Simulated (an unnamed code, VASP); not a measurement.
# Si5H3O: VASP beside the unnamed code

```xyz
72
Lattice="7.6806 7.6806 0.0000 -7.6806 7.6806 0.0000 0.0000 0.0000 24.0699" Properties=species:S:1:pos:R:3 pbc="T T T"
Si    3.1417    7.6774    8.6733
Si    0.6979   11.5138    8.6718
Si   -6.9827    7.6734    8.6717
Si    0.6987    3.8312    8.6721
Si    3.1404   11.5072    8.6716
Si   -4.5401    7.6781    8.6742
Si    3.1413    3.8283    8.6709
Si    0.6991    7.6737    8.6730
Si    3.7680    9.5957    7.4601
Si    0.0710   13.4372    7.4666
Si    0.0696    1.9157    7.4654
Si    0.0706    5.7563    7.4693
Si   -3.9085    5.7566    7.4762
Si   -3.9126    9.5959    7.4607
Si    3.7718    5.7567    7.4734
Si    0.0694    9.5965    7.4669
Si   -1.9203    1.9236    6.1962
Si   -5.7569    5.7544    6.0190
Si    1.9179    1.9141    6.0123
Si    1.9220    5.7544    6.0191
Si   -1.9205    5.7637    6.2007
Si   -1.9202    9.6038    6.1968
Si    5.7602    5.7637    6.1991
Si    1.9173    9.5947    6.0126
Si    5.7604    7.6828    4.8013
Si    1.9202   11.5169    4.6994
Si   -5.7602    7.6739    4.6992
Si    1.9201    3.8364    4.6993
Si   -1.9203    3.8439    4.8017
Si   -1.9202    7.6826    4.8018
Si   -1.9203   11.5239    4.8014
Si    1.9199    7.6740    4.6994
Si    3.8403    7.6806    3.4089
Si    0.0000   11.5209    3.4089
Si    0.0000    0.0000    3.4089
Si    0.0000    3.8403    3.4089
Si   -3.8403    3.8403    3.4089
Si   -3.8403    7.6806    3.4089
Si    3.8403    3.8403    3.4089
Si    0.0000    7.6806    3.4089
H     3.8403    8.8577    2.5000
H     3.8403    6.5035    2.5000
H     0.0000   12.6980    2.5000
H     0.0000   10.3438    2.5000
H     0.0000    1.1771    2.5000
H     0.0000   14.1841    2.5000
H     0.0000    5.0174    2.5000
H     0.0000    2.6632    2.5000
H    -3.8403    5.0174    2.5000
H     3.8403   10.3438    2.5000
H    -3.8403    8.8577    2.5000
H    -3.8403    6.5035    2.5000
H     3.8403    5.0174    2.5000
H    -3.8403   10.3438    2.5000
H     0.0000    8.8577    2.5000
H     0.0000    6.5035    2.5000
H     3.8328    8.4504   10.6884
H     0.0012   12.2667   10.6958
H     0.0194    0.7365   10.7048
H     0.0114    4.5721   10.7053
H    -3.8847    4.5354   10.7286
H    -3.8511    8.4537   10.6892
H     3.8087    4.5472   10.7199
H     0.0228    8.4188   10.7070
O     3.7503    7.5924   10.2407
O     0.0911   11.4139   10.2403
O    -7.5947    7.5686   10.2372
O     0.0941    3.7234   10.2406
O     3.7476   11.3792   10.2382
O    -3.9347    7.5951   10.2431
O     3.7513    3.7068   10.2371
O     0.0902    7.5703   10.2398
```

Alike in both runs: task single point; functional revPBE; dispersion D3(BJ); k mesh 1 × 1 × 1; occupations gaussian, width 0.03 eV; no spin polarisation.

|  | VASP | unnamed code |
| --- | --- | --- |
| version | VASP 6.6.1 | unnamed code |
| potentials or method | VASP PAW PBE potentials, release 64 (Si, H, O) | scalar-relativistic, plane waves, PAW |
| plane-wave cutoff (eV) | 520 | 420 |
| valence electrons in the cell | 232 | 232 |

|  | VASP | unnamed code | unnamed code less VASP |
| --- | --- | --- | --- |
| rms of the force components (eV/Å) | 0.107 | 0.104 | -0.0031 |

VASP's potentials were made for PBE, not for revPBE.

Time and hardware:

- unnamed code: 12 s of wall time on 1 NVIDIA H100 GPU, with 4 threads of an AMD EPYC 7R13 (Zen 3).

Each run was timed once on a shared host, so it is rough. A time includes anything else that the run computed. The unnamed code was a development build.
